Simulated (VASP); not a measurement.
Runs of VASP 6.6.1 on BN. The structure is that of space group P6_3/mmc (No. 194), or close to it. The cells are those of the table. 

```tsv
cell	gap on the mesh (eV)	pressure (GPa)
a = 2.394, b = 2.394, c = 6.359 Å, angles 90.0, 90.0, 120.0°, 4 atoms	(b)	(a)
a = 2.498, b = 2.498, c = 6.636 Å, angles 90.0, 90.0, 120.0°, 4 atoms	4.29	5.0
a = 2.594, b = 2.594, c = 6.891 Å, angles 90.0, 90.0, 120.0°, 4 atoms	4.14	-18.6
a = 2.563, b = 2.563, c = 6.808 Å, angles 90.0, 90.0, 120.0°, 4 atoms	(c)	-12.1
a = 2.430, b = 2.430, c = 6.454 Å, angles 90.0, 90.0, 120.0°, 4 atoms	4.37	29.5
```

Alike in all rows: task single point; level PBE; potentials or basis VASP PAW PBE potentials, release 64 (B, N); no spin polarisation; k mesh 12 × 12 × 4; cutoff (eV) 600; smearing gaussian 0.01 eV.

**Question.** Estimate the missing entries.

**Answer.** (a) 45.6; (b) 4.41; (c) 4.19.

Caveats: this functional lacks dispersion, which binds layers or chains, so the pressure and a relaxed spacing across them are unreliable (at least some runs); the stress differs along the axes, from 5 to 66 GPa (at least some runs); the cell stands under pressure (at least some runs); the stress differs along the axes, from -29 to 1 GPa (at least some runs); the stress differs along the axes, from -19 to 2 GPa (at least some runs); the stress differs along the axes, from 4 to 42 GPa (at least some runs).

A k mesh can miss the band edges.

Cost: 5 timed runs behind this (PBE single point; inputs of 4 atoms) needed 12 to 45 s of wall time each (median 30 s), on one MPI rank of Intel Xeon 8481C. Launch command: `mpirun -np 1 vasp_std > vasp.out`. The hosts were shared with other jobs, which can slow a run.
